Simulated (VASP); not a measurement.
CdSe: relaxation of cell and atoms with PBE

CdSe:

```
CELL_PARAMETERS angstrom
7.61659 0.00000 0.00000
0.00000 7.61659 0.00000
0.00000 0.00000 7.61659
ATOMIC_POSITIONS crystal
Cd 0.50000 0.00000 0.75000
Cd 0.75000 0.50000 0.00000
Cd 0.00000 0.75000 0.50000
Cd 0.50000 0.00000 0.25000
Cd 0.25000 0.50000 0.00000
Cd 0.00000 0.25000 0.50000
Se 0.00000 0.50000 0.75000
Se 0.75000 0.00000 0.50000
Se 0.50000 0.75000 0.00000
Se 0.00000 0.50000 0.25000
Se 0.25000 0.00000 0.50000
Se 0.50000 0.25000 0.00000
```

The cell was generated, and may not be a known phase.

```yaml
Program: VASP 6.6.1
Task: relaxation of cell and atoms
Functional: PBE
Potentials_or_basis: VASP PAW PBE potentials, release 64 (Cd, Se)
Cutoff: 600 eV
k_mesh: 4 × 4 × 4
Occupations: gaussian, width 0.02 eV
Spin: no spin polarisation
Dipole_correction: no
Further_INCAR_settings: ALGO = Normal; EDIFF = 1e-06; IBRION = 2; EDIFFG = -0.01; NSW = 100; ISIF = 3
```

| Property | Result |
| --- | --- |
| Relaxed volume | 37.04 Å³/atom |
| Relaxed cell | a = 7.631 Å, b = 7.631 Å, c = 7.631 Å, α = 90.00°, β = 90.00°, γ = 90.00° |
| Space group after relaxing (to 0.1 Å) | Pm-3n (No. 223) |
| Energy gained by relaxing | 0.1 meV/atom |
| Ionic steps | 2 |
| Pressure after relaxing | 0.0 GPa |
| Band gap on the k mesh | 0.63 eV |

The path:
```tsv
step	energy change (eV)	largest force (eV/Å)	pressure (GPa)	volume (Å³)
1	0.0000	0.0000	0.18	441.86
2	-0.0011	0.0000	-0.04	444.44
```

Final structure:
```
Cd Se
1.0
     7.63138    0.00000    0.00000
     0.00000    7.63138    0.00000
     0.00000    0.00000    7.63138
Cd Se
6 6
Direct
  0.50000 0.00000 0.75000
  0.75000 0.50000 0.00000
  0.00000 0.75000 0.50000
  0.50000 0.00000 0.25000
  0.25000 0.50000 0.00000
  0.00000 0.25000 0.50000
  0.00000 0.50000 0.75000
  0.75000 0.00000 0.50000
  0.50000 0.75000 0.00000
  0.00000 0.50000 0.25000
  0.25000 0.00000 0.50000
  0.50000 0.25000 0.00000
```

Levels at points of the mesh, in eV from the valence-band top:
```csv
k point,band 50,band 51,band 52,band 53,band 54,band 55,band 56,band 57,band 58,band 59
"(0.00, 0.00, 0.00)",-1.08,-1.08,0.00,0.00,0.00,0.63,2.79,2.79,2.79,3.20
"(0.50, 0.00, 0.00)",-1.22,-0.63,-0.63,-0.13,-0.13,2.24,2.24,2.98,2.98,3.52
"(0.50, 0.50, 0.00)",-0.93,-0.73,-0.73,-0.71,-0.18,2.60,2.98,3.14,3.14,3.94
"(0.50, 0.50, 0.50)",-1.37,-0.94,-0.94,-0.94,-0.94,3.71,3.71,3.71,3.71,3.71
```

It took 11 min on 1 thread of Oxide Virtual Turin-like Processor, on a shared host, peak memory 0.72 GiB.

Caveat: semilocal functionals underestimate gaps, and a narrow one can read as zero.
